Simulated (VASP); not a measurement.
# Cd4S3 (P-62m) in VASP: single point with PBE

Aim: the single point of Cd4S3 with PBE.

All numbers are computed with VASP 6.6.1; they aren't measurements. Logs are shortened: lines on timing, memory, paths and dates and some standing lists are left out, and cuts for length are marked.

### 1 The cell of the first run

Symmetry: P-62m, No. 189, hexagonal system. Conventional cell: a = 6.677 Å, b = 6.677 Å, c = 5.805 Å, α = 90.00°, β = 90.00°, γ = 120.00°. Within 3.3 Å of Cd (site symmetry -6) lie 3 S at 2.47 Å and 2 Cd at 2.90 Å. Within 3.9 Å of Cd (site symmetry -6) lie 5 Cd at 2.90 to 3.85 Å and 6 S at 3.81 Å. S (site symmetry m2m) has 2 Cd at 2.47 Å and 2 S at 3.12 Å within 3.3 Å.

The cell was generated, and may not be a known phase.

### 2 Single point, PBE

INCAR

```
SYSTEM = Cd4S3
PREC = Accurate
ENCUT = 500
EDIFF = 1E-6
ISMEAR = 0
SIGMA = 0.2
LREAL = .FALSE.
LASPH = .TRUE.
NELM = 120
ALGO = Normal
ISIF = 2
LWAVE = .FALSE.
LCHARG = .FALSE.
GGA = PE
NBANDS = 42
GGA_COMPAT = .FALSE.
```

KPOINTS

```
regular mesh
0
G
  3 3 3
  0 0 0
```

POSCAR

```
Cd4S3
1.0
    6.6768449296      0.0000000000      0.0000000000
   -3.3384224648      5.7823173262      0.0000000000
    0.0000000000      0.0000000000      5.8047546068
Cd S
4 3
Direct
    0.3333333333      0.6666666667      0.5000000000
    0.6666666667      0.3333333333      0.5000000000
    0.3333333333      0.6666666667      0.0000000000
    0.6666666667      0.3333333333      0.0000000000
    0.7305888148      0.0000000000      0.5000000000
    0.0000000000      0.7305888148      0.5000000000
    0.2694111852      0.2694111852      0.5000000000
```

Potentials or basis: VASP PAW PBE potentials, release 64 (Cd, S).

Started as:

```console
$ cat potpaw_PBE.64/Cd/POTCAR potpaw_PBE.64/S/POTCAR > POTCAR
$ mpirun -np 1 vasp_std > vasp.out
```

OUTCAR:

```text
SYSTEM = Cd4S3
   PREC = Accurate
   ENCUT = 500
   EDIFF = 1E-6
   ISMEAR = 0
   LREAL = .FALSE.
   LASPH = .TRUE.
   NELM = 120
   ISIF = 2
   GGA = PE

 ion  position               nearest neighbor table
   1  0.333  0.667  0.500-   6 2.47   5 2.47   7 2.47   3 2.90   3 2.90
   2  0.667  0.333  0.500-   5 2.47   6 2.47   7 2.47   4 2.90   4 2.90
   3  0.333  0.667  0.000-   1 2.90   1 2.90
   4  0.667  0.333  0.000-   2 2.90   2 2.90
   5  0.731  0.000  0.500-   2 2.47   1 2.47
   6  0.000  0.731  0.500-   1 2.47   2 2.47
   7  0.269  0.269  0.500-   2 2.47   1 2.47

  LATTYP: Found a hexagonal cell.
 ALAT       =     6.6768449296
 C/A-ratio  =     0.8693858653

  Lattice vectors:

 A1 = (   6.6768449296,   0.0000000000,   0.0000000000)
 A2 = (  -3.3384224648,   5.7823173262,   0.0000000000)
 A3 = (   0.0000000000,   0.0000000000,   5.8047546068)

Analysis of symmetry for initial positions (statically):
=====================================================================
 Subroutine PRICEL returns:
 Original cell was already a primitive cell.

 Routine SETGRP: Setting up the symmetry group for a
 hexagonal supercell.

 Subroutine GETGRP returns: Found 12 space group operations
 (whereof 12 operations were pure point group operations)
 out of a pool of 24 trial point group operations.

The static configuration has the point symmetry D_3h.

Analysis of symmetry for dynamics (positions and initial velocities):
=====================================================================
 Subroutine PRICEL returns:
 Original cell was already a primitive cell.

 Routine SETGRP: Setting up the symmetry group for a
 hexagonal supercell.

 Subroutine GETGRP returns: Found 12 space group operations
 (whereof 12 operations were pure point group operations)
 out of a pool of 24 trial point group operations.

The dynamic configuration has the point symmetry D_3h.

 Subroutine INISYM returns: Found 12 space group operations
 (whereof 12 operations are pure point group operations),
 and found     1 'primitive' translations

----------------------------------------------------------------------------------------

                                     Primitive cell

  volume of cell :     224.1079

  direct lattice vectors                    reciprocal lattice vectors
     6.676844930  0.000000000  0.000000000     0.149771338  0.086470522  0.000000000
    -3.338422465  5.782317326  0.000000000     0.000000000  0.172941045  0.000000000
     0.000000000  0.000000000  5.804754607     0.000000000  0.000000000  0.172272571

  length of vectors
     6.676844930  6.676844930  5.804754607     0.172941045  0.172941045  0.172272571

  position of ions in fractional coordinates (direct lattice)
     0.333333333  0.666666667  0.500000000
     0.666666667  0.333333333  0.500000000
     0.333333333  0.666666667  0.000000000
     0.666666667  0.333333333  0.000000000
     0.730588815  0.000000000  0.500000000
     0.000000000  0.730588815  0.500000000
     0.269411185  0.269411185  0.500000000

  ion indices of the primitive-cell ions
   primitive index   ion index
                 1           1
                 2           2
                 3           3
                 4           4
                 5           5
                 6           6
                 7           7

----------------------------------------------------------------------------------------

 KPOINTS: regular mesh

Automatic generation of k-mesh.
 Grid dimensions read from file:
 generate k-points for:    3    3    3

 Generating k-lattice:

  Cartesian coordinates                     Fractional coordinates (reciprocal lattice)
     0.049923779  0.028823507  0.000000000     0.333333333 -0.000000000  0.000000000
     0.000000000  0.057647015  0.000000000     0.000000000  0.333333333  0.000000000
     0.000000000  0.000000000  0.057424190     0.000000000  0.000000000  0.333333333

  Length of vectors
     0.057647015  0.057647015  0.057424190

  Shift w.r.t. Gamma in fractional coordinates (k-lattice)
     0.000000000  0.000000000  0.000000000

 Subroutine IBZKPT returns following result:
 ===========================================

 Found      6 irreducible k-points:

 Following reciprocal coordinates:
            Coordinates               Weight
  0.000000  0.000000  0.000000      1.000000
  0.333333 -0.000000  0.000000      6.000000
  0.333333  0.333333  0.000000      2.000000
  0.000000  0.000000  0.333333      2.000000
  0.333333 -0.000000  0.333333     12.000000
  0.333333  0.333333  0.333333      4.000000
   k-points           NKPTS =      6   k-points in BZ     NKDIM =      6   number of bands    NBANDS=     42
   number of dos      NEDOS =    301   number of ions     NIONS =      7
   total plane-waves  NPLWV = 105000
   dimension x,y,z NGX =    50 NGY =   50 NGZ =   42
   dimension x,y,z NGXF=   100 NGYF=  100 NGZF=   84
   ions per type =               4   3
   NGX,Y,Z   is equivalent  to a cutoff of  12.45, 12.45, 12.03 a.u.
   NGXF,Y,Z  is equivalent  to a cutoff of  24.90, 24.90, 24.06 a.u.
 SYSTEM =  Cd4S3
   PREC   = accura    normal or accurate (medium, high low for compatibility)
   ISTART =      0    job   : 0-new  1-cont  2-samecut
   ICHARG =      2    charge: 1-file 2-atom 10-const
   ISPIN  =      1    spin polarized calculation?
   LNONCOLLINEAR =      F non collinear calculations
   LSORBIT =      F    spin-orbit coupling
   LASPH  =      T    aspherical Exc in radial PAW
   ENCUT  =  500.0 eV  36.75 Ry    6.06 a.u.  12.17 12.17 10.58*2*pi/ulx,y,z
   NELM   =    120;   NELMIN=  2; NELMDL= -5     # of ELM steps
   EDIFF  = 0.1E-05   stopping-criterion for ELM
   LREAL  =      F    real-space projection
   EDIFFG = 0.1E-04   stopping-criterion for IOM
   NSW    =      0    number of steps for IOM
   IBRION =     -1    ionic relax: 0-MD 1-quasi-New 2-CG
   NFREE  =      0    steps in history (QN), initial steepest desc. (CG)
   ISIF   =      2    stress and relaxation
   ISYM   =      2    0-nonsym 1-usesym 2-fastsym
   POTIM  = 0.5000    time-step for ionic-motion
   TEBEG  =    0.0;   TEEND  =   0.0 temperature during run
   PSTRESS=    0.0 pullay stress
   NELECT =      66.0000    total number of electrons
   NUPDOWN=      -1.0000    fix difference up-down
   EMIN   =  10.00;   EMAX   =-10.00  energy-range for DOS
   EFERMI =   0.00;   METHOD = LEGACY
   ISMEAR =     0;   SIGMA  =   0.20  broadening in eV -4-tet -1-fermi 0-gaus
   EFERMI_NEDOS =   21; number of points for ismear=-14 and -15
   IALGO  =     38    algorithm
   IMIX   =      4    mixing-type and parameters
     AMIX     =   0.40;   BMIX     =  1.00
     AMIX_MAG =   1.60;   BMIX_MAG =  1.00
  volume/ion in A,a.u.               =      32.02       216.05
  Fermi-wavevector in a.u.,A,eV,Ry     =   1.089190  2.058271 16.141076  1.186336
  Thomas-Fermi vector in A             =   2.225388
   LORBIT       =      0    0 simple, 1 ext, 2 COOP (PROOUT), +10 PAW based schemes
   GGA     = PE    functional components
   LHFCALC =     F    Hartree Fock is set to
   AEXX    =    0.0000 exact exchange contribution
   IVDW    =     0    specifies the selected vdW correction
   LEPSILON=     F    determine dielectric tensor
   LRPA    =     F    only Hartree local field effects (RPA)
 non-spin polarized calculation
 Gauss-broadening in eV      SIGMA  =   0.20
  energy-cutoff  :      500.00
  volume of cell :      224.11
 maximum number of plane-waves:      5712
 NGX is ok and might be reduce to    50

 number of electron      66.0000002 magnetization

 Free energy of the ion-electron system (eV)
  ---------------------------------------------------
  ext. energy  EPLUGINS =         0.00000000
  ---------------------------------------------------
  free energy    TOTEN  =       -13.98009198 eV

  energy without entropy =      -13.85226156  energy(sigma->0) =      -13.91617677

 E-fermi :  -0.0376     XC(G=0):  -8.0965

 val. band max:       -0.2256645732   @ k =   0.3333   0.3333   0.0000
 cond. band min:       0.0015461127   @ k =   0.3333  -0.0000   0.3333
 fundamental gap:      0.2272106859
 Fermi energy:        -0.0375751296

 k-point     1 :       0.0000    0.0000    0.0000
  band No.  band energies     occupation
      1     -12.2501      2.00000
      2     -11.4569      2.00000
      3     -11.4569      2.00000
      4      -8.6888      2.00000
      5      -8.6860      2.00000
      6      -8.2479      2.00000
[... 34 lines left out ...]
     41       4.7997      0.00000
     42       6.2244      0.00000

 k-point     2 :       0.3333   -0.0000    0.0000
  band No.  band energies     occupation
      1     -12.0818      2.00000
      2     -11.5910      2.00000
      3     -11.4915      2.00000
      4      -8.6900      2.00000
      5      -8.6826      2.00000
      6      -8.2588      2.00000
[... 34 lines left out ...]
     41       5.5499      0.00000
     42       5.8934      0.00000

 k-point     3 :       0.3333    0.3333    0.0000
  band No.  band energies     occupation
      1     -11.9596      2.00000
      2     -11.6021      2.00000
      3     -11.6021      2.00000
      4      -8.6863      2.00000
      5      -8.6863      2.00000
      6      -8.2705      2.00000
[... 34 lines left out ...]
     41       5.3197      0.00000
     42       5.4089      0.00000

 k-point     4 :       0.0000    0.0000    0.3333
  band No.  band energies     occupation
      1     -12.2407      2.00000
      2     -11.4568      2.00000
      3     -11.4568      2.00000
      4      -8.3676      2.00000
      5      -8.3526      2.00000
      6      -8.0934      2.00000
[... 34 lines left out ...]
     41       5.2852      0.00000
     42       6.8509      0.00000

 k-point     5 :       0.3333   -0.0000    0.3333
  band No.  band energies     occupation
      1     -12.0763      2.00000
      2     -11.5874      2.00000
      3     -11.4903      2.00000
      4      -8.3727      2.00000
      5      -8.3528      2.00000
      6      -8.1012      2.00000
[... 34 lines left out ...]
     41       5.8686      0.00000
     42       6.2939      0.00000

 k-point     6 :       0.3333    0.3333    0.3333
  band No.  band energies     occupation
      1     -11.9583      2.00000
      2     -11.5974      2.00000
      3     -11.5974      2.00000
      4      -8.3667      2.00000
      5      -8.3667      2.00000
      6      -8.1112      2.00000
[... 34 lines left out ...]
     41       6.1608      0.00000
     42       6.1608      0.00000

------------------------ aborting loop because EDIFF is reached ----------------------------------------

  FORCE on cell =-STRESS in cart. coord.  units (eV):
  Direction    XX          YY          ZZ          XY          YZ          ZX
  --------------------------------------------------------------------------------------
  -------------------------------------------------------------------------------------
  Total        0.8433170      0.8433170      0.5604048      0.0000000     -0.0000000      0.0000000
  in kB        6.0289870      6.0289871      4.0064095      0.0000000     -0.0000000      0.0000000
  external PRESSURE =       5.3547945 kB  Pullay stress =       0.0000000 kB

 VOLUME and BASIS-vectors are now :
 -----------------------------------------------------------------------------
  energy-cutoff  :      500.00
  volume of cell :      224.11
      direct lattice vectors                 reciprocal lattice vectors
     6.676844930  0.000000000  0.000000000     0.149771338  0.086470522  0.000000000
    -3.338422465  5.782317326  0.000000000     0.000000000  0.172941045  0.000000000
     0.000000000  0.000000000  5.804754607     0.000000000  0.000000000  0.172272571

 POSITION                                       TOTAL-FORCE (eV/Angst)
 -----------------------------------------------------------------------------------
     -0.00000      3.85488      2.90238        -0.000000      0.000000     -0.000000
      3.33842      1.92744      2.90238        -0.000000      0.000000     -0.000000
     -0.00000      3.85488      0.00000        -0.000000      0.000000     -0.000000
      3.33842      1.92744      0.00000        -0.000000      0.000000     -0.000000
      4.87803      0.00000      2.90238         0.065660      0.000000      0.000000
     -2.43901      4.22450      2.90238        -0.032830      0.056863     -0.000000
      0.89941      1.55782      2.90238        -0.032830     -0.056863     -0.000000
 -----------------------------------------------------------------------------------
    total drift:                               -0.000002     -0.000003      0.000000

  FREE ENERGIE OF THE ION-ELECTRON SYSTEM (eV)
  ---------------------------------------------------
  free  energy   TOTEN  =       -13.9800919811 eV

  energy  without entropy=      -13.8522615635  energy(sigma->0) =      -13.91617677
```

Wall time 56 s (1 thread of Intel Xeon (Emerald Rapids), shared host); peak memory 0.32 GiB.

What came out:

```yaml
Free_energy: -13.9801 eV
Pressure: 0.5 GPa
Largest_force: 0.066 eV/Å
Band_gap_on_the_k_mesh: zero (bands 33 and 34 overlap by 0.64 eV)
```

Forces on the atoms (eV/Å):
```
Cd   0.000  0.000  0.000
Cd   0.000  0.000  0.000
Cd   0.000  0.000  0.000
Cd   0.000  0.000  0.000
S    0.066  0.000  0.000
S   -0.033  0.057  0.000
S   -0.033 -0.057  0.000
```

Stress tensor (GPa, compression positive):
```
0.60 0.00 0.00
0.00 0.60 0.00
0.00 0.00 0.40
```

Caveat: the k points lie up to 0.36 Å⁻¹ apart, too coarse for converged energies and pressures of a metal; semilocal functionals underestimate gaps, and a narrow one can read as zero.

The gap in the log of VASP goes by the Fermi energy; the results here count the filled bands.